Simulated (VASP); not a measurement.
Set up this calculation in VASP 6.6.1, as the native input.

```
Task                   : single point
Functional             : PBE
Potentials or basis    : VASP PAW PBE potentials, release 64 (Ga_d, P)
Cutoff                 : 520 eV
k mesh                 : 9 × 9 × 9
Occupations            : gaussian, width 0.02 eV
Spin                   : no spin polarisation
Dipole correction      : no
Further INCAR settings : ALGO = Normal; EDIFF = 1e-07; NBANDS = 26
```

The structure of GaP lies in POSCAR:

```
GaP
1.0
    1.8790964695      1.0848968525      6.2561329082
   -1.8790964695      1.0848968525      6.2561329082
    0.0000000000     -2.1697937051      6.2561329082
Ga P
2 2
Direct
    0.4360606504      0.4360606504      0.4360606504
    0.5639393496      0.5639393496      0.5639393496
    0.0578620776      0.0578620776      0.0578620776
    0.9421379224      0.9421379224      0.9421379224
```

One way to write it, as run:

INCAR

```
SYSTEM = GaP
PREC = Accurate
ENCUT = 520
EDIFF = 1E-7
ISMEAR = 0
SIGMA = 0.02
LREAL = .False.
LASPH = .True.
NELM = 100
ALGO = Normal
ISIF = 2
LWAVE = .False.
LCHARG = .False.
GGA = PE
NBANDS = 26
```

KPOINTS

```
Automatic mesh
0
Gamma
  9 9 9
  0 0 0
```

Potentials or basis: VASP PAW PBE potentials, release 64 (Ga_d, P).

Run with:

```bash
$ cat potpaw_PBE.64/Ga_d/POTCAR potpaw_PBE.64/P/POTCAR > POTCAR
$ mpirun -np 1 vasp_std > vasp.out
```

It gave:

* Pressure: 8.1 GPa
* Largest force: 0.032 eV/Å
* Band gap on the k mesh: 0.80 eV (least direct gap 1.38 eV)

Caveat: the cell stands under pressure; semilocal functionals underestimate gaps, and a narrow one can read as zero.

Run time: 4.2 min on 1 thread of Intel(R) Xeon(R) 6975P-C (Granite Rapids), with other jobs on the host, peak memory 0.41 GiB.
